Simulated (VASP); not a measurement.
Here is a VASP 6.6.1 calculation.

INCAR

```
  PREC = Accurate
  ENCUT = 500
  EDIFF = 1E-6
  ISMEAR = -1
  SIGMA = 0.035
  LREAL = F
  LASPH = T
  NELM = 120
  ALGO = Normal
  ISIF = 2
  LWAVE = F
  LCHARG = F
  GGA = PE
  IVDW = 12
  NBANDS = 30
  GGA_COMPAT = F
```

File KPOINTS:

```
Automatic mesh
0
Gamma
  3 3 3
```

POSCAR

```
Na3Cd2
1.0
    8.2434680000      0.0000000000      0.0000000000
    0.0000000000      6.8380930000      0.0000000000
    0.0000000000      0.0000000000      5.5585730000
Na Cd
3 2
Direct
    0.5000000000      0.0000000000      0.0000000000
    0.0000000000      0.0000000000      0.5000000000
    0.0000000000      0.0000000000      0.0000000000
    0.5000000000      0.5000000000      0.5000000000
    0.5000000000      0.0000000000      0.5000000000
```

Potentials or basis: VASP PAW PBE potentials, release 64 (Na_pv, Cd).

Run with:

```console
$ cat potpaw_PBE.64/Na_pv/POTCAR potpaw_PBE.64/Cd/POTCAR > POTCAR
$ mpirun -np 1 vasp_std > vasp.out
```

(1) Predict the dispersion energy per atom.

(2) Predict the band gap on the k mesh.

(3) What does it give for the pressure?

Answers

(1) -0.117 eV.

(2) zero (an odd number of electrons rules out a gap without spin polarisation).

(3) 0.3 GPa.

Caveat: the k points lie up to 0.38 Å⁻¹ apart, too coarse for converged energies and pressures of a metal.

The PBE+D3(BJ) single point behind this (5 atoms in its input) took 58 s of wall time on one MPI rank of Intel Xeon (Emerald Rapids). The host was shared, so the time is rough.
